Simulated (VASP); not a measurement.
A run of VASP 6.6.1 is set up as follows.

INCAR

```
ALGO = Normal
EDIFF = 1E-7
ENCUT = 520
GGA = CA
ISIF = 2
ISMEAR = -1
LASPH = True
LCHARG = False
LREAL = False
LWAVE = False
NBANDS = 16
NELM = 80
PREC = Accurate
SIGMA = 0.1
```

KPOINTS

```
k-points
0
Gamma
  21 21 15
```

The input POSCAR:

```
Co
1.0
   -2.7287231524      2.3753807225      1.1510492826
    2.3753807225     -2.7287231524      1.1510492826
    1.9952986643      1.9952986643     -1.7981965901
Co
2
Direct
    0.9890403338      0.0109596662      0.0000000000
    0.7609596662      0.2390403338      0.5000000000
```

Potentials or basis: VASP PAW LDA potentials, release 64 (Co).

Command:

```sh
$ cat potpaw_LDA.64/Co/POTCAR > POTCAR
$ mpirun -np 1 vasp_std > vasp.out
```

Q: Estimate the band gap on the k mesh.

A: Zero (bands 9 and 10 overlap by 1.42 eV).

Q: What does it give for the largest force?

A: 0.012 eV/Å.

Q: What does it give for the pressure?

A: -0.9 GPa.

Stress tensor (GPa, compression positive):
```
-0.87  0.11  0.04
 0.11 -0.87  0.04
 0.04  0.04 -1.03
```

Caveat: the run has no spin polarisation. Spin polarisation is off, so any magnetic state and its effect on volume and gap are missing.

Time and hardware: the LDA single point behind this (2 atoms in its input) took 7.1 min (wall time) on one MPI rank of Intel Xeon 6975P-C (Granite Rapids). The host was shared with other jobs.
